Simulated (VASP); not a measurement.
# C (Cmmm) in VASP: notebook, part 2 of 2

VASP 6.6.1.

### Step 3. Single point, PBE+D3(BJ) (atoms displaced along a vibrational mode, the cell strained)

INCAR

```
SYSTEM = C
PREC = Accurate ; ENCUT = 520
EDIFF = 1E-7 ; ISMEAR = 0
SIGMA = 0.15 ; LREAL = .False.
LASPH = .True. ; NELM = 60
ALGO = Normal ; ISIF = 2
LWAVE = .False. ; LCHARG = .False.
GGA = PE ; IVDW = 12
NBANDS = 11
```

KPOINTS

```
Automatic mesh
0
Gamma
  21 21 12
  0 0 0
```

POSCAR

```
C
1.0
    2.4442033754      0.0000000000      0.0000000000
   -1.2221016877      2.1167422151      0.0000000000
    0.0000000000      0.0000000000      3.5423224241
C
2
Direct
    0.3239632741      0.6479265481      0.0000000000
    0.6760367259      0.3520734519      0.0000000000
```

Potentials or basis: VASP PAW PBE potentials, release 64 (C).

Command:

```sh
$ cat potpaw_PBE.64/C/POTCAR > POTCAR
$ mpirun -np 1 vasp_std > vasp.out
```

OUTCAR:

```text
SYSTEM = C
   PREC = Accurate
   ENCUT = 520
   EDIFF = 1E-7
   ISMEAR = 0
   LREAL = .False.
   LASPH = .True.
   NELM = 60
   ISIF = 2
   GGA = PE
   IVDW = 12
 IVDW          = 12

 ion  position               nearest neighbor table
   1  0.324  0.648  0.000-   2 1.37   2 1.37   2 1.49
   2  0.676  0.352  0.000-   1 1.37   1 1.37   1 1.49

  LATTYP: Found a hexagonal cell.
 ALAT       =     2.4442033754
 C/A-ratio  =     1.4492748270

  Lattice vectors:

 A1 = (   2.4442033754,   0.0000000000,   0.0000000000)
 A2 = (  -1.2221016877,   2.1167422151,   0.0000000000)
 A3 = (   0.0000000000,   0.0000000000,   3.5423224241)

Analysis of symmetry for initial positions (statically):
=====================================================================
 Subroutine PRICEL returns:
 Original cell was already a primitive cell.

 Routine SETGRP: Setting up the symmetry group for a
 hexagonal supercell.

 Subroutine GETGRP returns: Found  8 space group operations
 (whereof  8 operations were pure point group operations)
 out of a pool of 24 trial point group operations.

The static configuration has the point symmetry D_2h.

Analysis of symmetry for dynamics (positions and initial velocities):
=====================================================================
 Subroutine PRICEL returns:
 Original cell was already a primitive cell.

 Routine SETGRP: Setting up the symmetry group for a
 hexagonal supercell.

 Subroutine GETGRP returns: Found  8 space group operations
 (whereof  8 operations were pure point group operations)
 out of a pool of 24 trial point group operations.

The dynamic configuration has the point symmetry D_2h.

 Subroutine INISYM returns: Found  8 space group operations
 (whereof  8 operations are pure point group operations),
 and found     1 'primitive' translations

----------------------------------------------------------------------------------------

                                     Primitive cell

  volume of cell :      18.3271

  direct lattice vectors                    reciprocal lattice vectors
     2.444203375  0.000000000  0.000000000     0.409131257  0.236212042  0.000000000
    -1.222101688  2.116742215  0.000000000     0.000000000  0.472424083  0.000000000
     0.000000000  0.000000000  3.542322424     0.000000000  0.000000000  0.282300672

  length of vectors
     2.444203375  2.444203375  3.542322424     0.472424083  0.472424083  0.282300672

  position of ions in fractional coordinates (direct lattice)
     0.323963274  0.647926548  0.000000000
     0.676036726  0.352073452  0.000000000

  ion indices of the primitive-cell ions
   primitive index   ion index
                 1           1
                 2           2

----------------------------------------------------------------------------------------

 KPOINTS: Automatic mesh

Automatic generation of k-mesh.
 Grid dimensions read from file:
 generate k-points for:   21   21   12

 Generating k-lattice:

  Cartesian coordinates                     Fractional coordinates (reciprocal lattice)
     0.019482441  0.011248192  0.000000000     0.047619048  0.000000000  0.000000000
     0.000000000  0.022496385  0.000000000     0.000000000  0.047619048  0.000000000
     0.000000000  0.000000000  0.023525056     0.000000000  0.000000000  0.083333333

  Length of vectors
     0.022496385  0.022496385  0.023525056

  Shift w.r.t. Gamma in fractional coordinates (k-lattice)
     0.000000000  0.000000000  0.000000000

 Subroutine IBZKPT returns following result:
 ===========================================

 Found    847 irreducible k-points:

 Following reciprocal coordinates:
            Coordinates               Weight
  0.000000  0.000000  0.000000      1.000000
  0.047619 -0.000000  0.000000      4.000000
  0.000000  0.047619  0.000000      2.000000
  0.095238 -0.000000  0.000000      4.000000
  0.000000  0.095238  0.000000      2.000000
  0.142857 -0.000000  0.000000      4.000000
[... 16 lines left out ...]
 -0.095238  0.047619  0.000000      2.000000
  0.095238  0.047619  0.000000      4.000000
 [... further k-points ...]
   k-points           NKPTS =    847   k-points in BZ     NKDIM =    847   number of bands    NBANDS=     11
   number of dos      NEDOS =    301   number of ions     NIONS =      2
   total plane-waves  NPLWV =   9072
   dimension x,y,z NGX =    18 NGY =   18 NGZ =   28
   dimension x,y,z NGXF=    36 NGYF=   36 NGZF=   56
   ions per type =               2
   NGX,Y,Z   is equivalent  to a cutoff of  12.24, 12.24, 13.14 a.u.
   NGXF,Y,Z  is equivalent  to a cutoff of  24.49, 24.49, 26.28 a.u.
 SYSTEM =  C
   PREC   = accura    normal or accurate (medium, high low for compatibility)
   ISTART =      0    job   : 0-new  1-cont  2-samecut
   ICHARG =      2    charge: 1-file 2-atom 10-const
   ISPIN  =      1    spin polarized calculation?
   LNONCOLLINEAR =      F non collinear calculations
   LSORBIT =      F    spin-orbit coupling
   LASPH  =      T    aspherical Exc in radial PAW
   ENCUT  =  520.0 eV  38.22 Ry    6.18 a.u.   4.54  4.54  6.59*2*pi/ulx,y,z
   NELM   =     60;   NELMIN=  2; NELMDL= -5     # of ELM steps
   EDIFF  = 0.1E-06   stopping-criterion for ELM
   LREAL  =      F    real-space projection
   EDIFFG = 0.1E-05   stopping-criterion for IOM
   NSW    =      0    number of steps for IOM
   IBRION =     -1    ionic relax: 0-MD 1-quasi-New 2-CG
   NFREE  =      0    steps in history (QN), initial steepest desc. (CG)
   ISIF   =      2    stress and relaxation
   ISYM   =      2    0-nonsym 1-usesym 2-fastsym
   POTIM  = 0.5000    time-step for ionic-motion
   TEBEG  =    0.0;   TEEND  =   0.0 temperature during run
   PSTRESS=    0.0 pullay stress
   NELECT =       8.0000    total number of electrons
   NUPDOWN=      -1.0000    fix difference up-down
   EMIN   =  10.00;   EMAX   =-10.00  energy-range for DOS
   EFERMI =   0.00;   METHOD = LEGACY
   ISMEAR =     0;   SIGMA  =   0.15  broadening in eV -4-tet -1-fermi 0-gaus
   EFERMI_NEDOS =   21; number of points for ismear=-14 and -15
   IALGO  =     38    algorithm
   IMIX   =      4    mixing-type and parameters
     AMIX     =   0.40;   BMIX     =  1.00
     AMIX_MAG =   1.60;   BMIX_MAG =  1.00
  volume/ion in A,a.u.               =       9.16        61.84
  Fermi-wavevector in a.u.,A,eV,Ry     =   1.241863  2.346781 20.983228  1.542224
  Thomas-Fermi vector in A             =   2.376242
   LORBIT       =      0    0 simple, 1 ext, 2 COOP (PROOUT), +10 PAW based schemes
   GGA     = PE    functional components
   LHFCALC =     F    Hartree Fock is set to
   AEXX    =    0.0000 exact exchange contribution
   IVDW    =    12    specifies the selected vdW correction
   LEPSILON=     F    determine dielectric tensor
   LRPA    =     F    only Hartree local field effects (RPA)
 non-spin polarized calculation
 Gauss-broadening in eV      SIGMA  =   0.15
  energy-cutoff  :      520.00
  volume of cell :       18.33
 maximum number of plane-waves:       506
   NGX =  9   NGY =  9   NGZ = 13

 number of electron       8.0000001 magnetization

 Free energy of the ion-electron system (eV)
  ---------------------------------------------------
  ext. energy  EPLUGINS =         0.00000000
  ---------------------------------------------------
  free energy    TOTEN  =       -18.24425310 eV

  energy without entropy =      -18.24367579  energy(sigma->0) =      -18.24396444

 E-fermi :   4.3517     XC(G=0):  -9.9803

 val. band max:        4.3358293729   @ k =   0.3333   0.3333   0.0000
 cond. band min:       4.3812457403   @ k =   0.3810   0.3333   0.0833
 fundamental gap:      0.0454163674
 Fermi energy:         4.3516714241

 k-point     1 :       0.0000    0.0000    0.0000
  band No.  band energies     occupation
      1     -15.4467      2.00000
      2      -2.6538      2.00000
      3       0.1634      2.00000
      4       2.6313      2.00000
      5       8.1725      0.00000
      6      11.2633      0.00000
      7      14.4459      0.00000
      8      16.3262      0.00000
      9      17.3886      0.00000
     10      26.8568      0.00000
     11      28.2054      0.00000
[... 309 lines left out ...]
 k-point    24 :       0.0952    0.0476    0.0000
  band No.  band energies     occupation
      1     -15.0645      2.00000
      2      -2.2134      2.00000
      3      -0.7616      2.00000
      4       1.3316      2.00000
      5       8.6376      0.00000
      6      12.0366      0.00000
      7      15.1128      0.00000
      8      15.3688      0.00000
      9      18.0623      0.00000
     10      27.3708      0.00000
     11      27.8862      0.00000

 [... further k-points ...]

------------------------ aborting loop because EDIFF is reached ----------------------------------------

 Edisp (eV)   -0.29319

 E8    (eV) :    -0.0825

  FORCE on cell =-STRESS in cart. coord.  units (eV):
  Direction    XX          YY          ZZ          XY          YZ          ZX
  --------------------------------------------------------------------------------------
  -------------------------------------------------------------------------------------
  Total       2.78013     0.73566     0.00582     0.00000     0.00000     0.00000
  in kB     243.04256    64.31210     0.50857     0.00000     0.00000     0.00000
  external pressure =      102.62 kB  Pullay stress =        0.00 kB

 VOLUME and BASIS-vectors are now :
 -----------------------------------------------------------------------------
  energy-cutoff  :      520.00
  volume of cell :       18.33
      direct lattice vectors                 reciprocal lattice vectors
     2.444203375  0.000000000  0.000000000     0.409131257  0.236212042  0.000000000
    -1.222101688  2.116742215  0.000000000     0.000000000  0.472424083  0.000000000
     0.000000000  0.000000000  3.542322424     0.000000000  0.000000000  0.282300672

 POSITION                                       TOTAL-FORCE (eV/Angst)
 -----------------------------------------------------------------------------------
      0.00000      1.37149      0.00000         0.000000      4.085832      0.000000
      1.22210      0.74525      0.00000         0.000000     -4.085832      0.000000
 -----------------------------------------------------------------------------------
    total drift:                               -0.000000      0.000000     -0.000000

  FREE ENERGIE OF THE ION-ELECTRON SYSTEM (eV)
  ---------------------------------------------------
  free  energy   TOTEN  =       -18.5374479834 eV

  energy  without entropy=      -18.5368706675  energy(sigma->0) =      -18.53715933
```

OSZICAR:

```text
N       E                     dE             d eps       ncg     rms          rms(c)
DAV:   1     0.618587548889E+01    0.61859E+01   -0.44104E+03 19122   0.657E+02
DAV:   2    -0.189980543367E+02   -0.25184E+02   -0.23961E+02 24650   0.132E+02
DAV:   3    -0.195834132906E+02   -0.58536E+00   -0.58361E+00 24130   0.168E+01
DAV:   4    -0.195855145343E+02   -0.21012E-02   -0.21011E-02 21503   0.121E+00
DAV:   5    -0.195855234499E+02   -0.89156E-05   -0.89153E-05 23547   0.727E-02    0.661E+00
DAV:   6    -0.185657332967E+02    0.10198E+01   -0.80583E-01 21288   0.545E+00    0.385E+00
DAV:   7    -0.182392989863E+02    0.32643E+00   -0.95267E-01 21765   0.593E+00    0.110E+00
DAV:   8    -0.182445631290E+02   -0.52641E-02   -0.26695E-02 20539   0.105E+00    0.144E-01
DAV:   9    -0.182441437539E+02    0.41938E-03   -0.90096E-04 21963   0.193E-01    0.660E-02
DAV:  10    -0.182442479317E+02   -0.10418E-03   -0.21327E-04 20436   0.101E-01    0.344E-02
DAV:  11    -0.182442525743E+02   -0.46426E-05   -0.13334E-05 21911   0.227E-02    0.349E-03
DAV:  12    -0.182442530707E+02   -0.49643E-06   -0.80983E-07 20841   0.692E-03    0.919E-04
DAV:  13    -0.182442531011E+02   -0.30326E-07   -0.48041E-08 22115   0.153E-03
   1 F= -.18537448E+02 E0= -.18537159E+02  d E =-.577316E-03
```

It took 72 s on 1 thread of Intel Xeon Platinum 8559C (Emerald Rapids), shared host; peak memory 0.24 GiB.

Results:

```yaml
Free_energy: -18.5374 eV
Pressure: 10.3 GPa
Largest_force: 4.086 eV/Å
Band_gap_on_the_k_mesh: zero (bands 4 and 5 overlap by 0.20 eV)
Dispersion_energy_per_atom: -0.147 eV
```

Forces on the atoms (eV/Å):
```
C    0.000  4.086  0.000
C    0.000 -4.086  0.000
```

Caveat: the cell differs from its parent crystal (atoms displaced along a vibrational mode, the cell strained); the stress differs along the axes, from 0 to 24 GPa; forces of over 1 eV/Å act on the atoms, so gaps and moduli don't describe the material at rest.

The gap in the log of VASP goes by the Fermi energy; the results here count the filled bands.